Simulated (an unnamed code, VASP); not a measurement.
**Si2W in VASP and in the unnamed code**

Contents of INCAR:

```
  PREC = Accurate
  ENCUT = 520
  EDIFF = 1E-7
  ISMEAR = 0
  SIGMA = 0.15
  LREAL = False
  LASPH = True
  NELM = 100
  ALGO = Normal
  ISIF = 2
  LWAVE = False
  LCHARG = False
  GGA = CA
  NBANDS = 18
```

The input KPOINTS:

```
Automatic mesh
0
Gamma
  20 20 20
```

POSCAR

```
Si2W
1.0
   -1.5886007570      1.5886007570      4.3758007850
    1.5886007570     -1.5886007570      4.3758007850
    1.5886007570      1.5886007570     -4.3758007850
Si W
2 1
Direct
    0.3346644983      0.3346644983      0.0000000000
    0.6653355017      0.6653355017      0.0000000000
    0.0000000000      0.0000000000      0.0000000000
```

Input for the unnamed code:

```yaml
crystal:
  lattice:
    - [-1.588600757, 1.588600757, 4.375800785]
    - [1.588600757, -1.588600757, 4.375800785]
    - [1.588600757, 1.588600757, -4.375800785]
  atoms:
    - { symbol: Si, position: [0.3346644983, 0.3346644983, 0.0] }
    - { symbol: Si, position: [0.6653355017, 0.6653355017, 0.0] }
    - { symbol: W, position: [0.0, 0.0, 0.0] }
basis:
  ecutwfc: 420
kpoints:
  mp_grid: { grid: [20, 20, 20] }
hamiltonian:
  xc: lda
  pseudopotentials: { kind: paw, paw: { folder: soft_1 } }
scf:
  occupations: { method: gaussian, width: 0.15 }
output:
  forces: true
  stress: true
  eigenvalues: true
```

Alike in both runs: task single point; functional LDA; k mesh 20 × 20 × 20; occupations gaussian, width 0.15 eV; no spin polarisation.

|  | VASP | unnamed code |
| --- | --- | --- |
| version | VASP 6.6.1 | unnamed code |
| potentials or method | VASP PAW LDA potentials, release 64 (Si, W_sv) | scalar-relativistic, plane waves, PAW |
| plane-wave cutoff (eV) | 520 | 420 |
| valence electrons in the cell | 22 | 22 |

|  | VASP | unnamed code | unnamed code less VASP |
| --- | --- | --- | --- |
| gap on the k mesh at the Fermi level (eV) | none | none | - |
| pressure (GPa) | -19.4 | -19.9 | -0.48 |
| traceless stress, the component that is largest in VASP (GPa) | -21.16 | -21.09 | +0.068 |
| rms of the force components (eV/Å) | 0.265 | 0.275 | +0.0099 |

The unnamed code warns that its potentials were made for another functional, while VASP's fit it. LDA's correlation is that of Perdew and Zunger in VASP and of Perdew and Wang (1992) in the unnamed code. Atom by atom the forces differ by 0.010 eV/Å (rms over components). A gap of «none» marks a metal or a gap that the smearing closes.

Neither program's run includes spin-orbit coupling.

Cost of the runs:

|  | VASP | unnamed code |
| --- | --- | --- |
| wall time | not given | 21 s |
| run on | 1 core | 2 threads |
| processor | Intel Xeon 8259CL | Arm Neoverse N1 |
| launch command | `mpirun -np 1 vasp_std > vasp.out` | `dft run input.yaml --threads 2 --pin off --max-ram 4096MiB --backend cpu --events-out ev --progress --plain --runs-dir out` |

Each time is that of a single run on a host shared with other jobs, which can slow it. A run may also have computed things that aren't shown. The unnamed code was a development build. These times show the scale of the cost.
